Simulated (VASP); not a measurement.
SbPt, 4 atoms in the cell. The typed cell holds 4 atoms: a = 4.217 Å, b = 4.151 Å, c = 5.500 Å, α = 89.68°, β = 89.27°, γ = 59.66°. 

* Program: VASP 6.6.1
* Task: single point
* Functional: PBEsol
* Potentials or basis: VASP PAW PBE potentials, release 64 (Pt, Sb)
* Cutoff: 520 eV
* k mesh: 4 × 4 × 3
* Occupations: tetrahedron
* Spin: no spin polarisation
* Dipole correction: no
* Further INCAR settings: ALGO = Normal; EDIFF = 1e-07; NBANDS = 23

Potentials or basis: VASP PAW PBE potentials, release 64 (Pt, Sb).

Run with:

```console
$ cat potpaw_PBE.64/Pt/POTCAR potpaw_PBE.64/Sb/POTCAR > POTCAR
$ mpirun -np 1 vasp_std > vasp.out
```

Hardware: 1 thread of Intel(R) Xeon(R) 6975P-C (Granite Rapids) (shared host).

Estimate the wall time of this run.

It took 28 s on 1 thread of Intel(R) Xeon(R) 6975P-C (Granite Rapids), on a shared host, peak memory 0.22 GiB. Counts: scf iterations 16, k points 26.
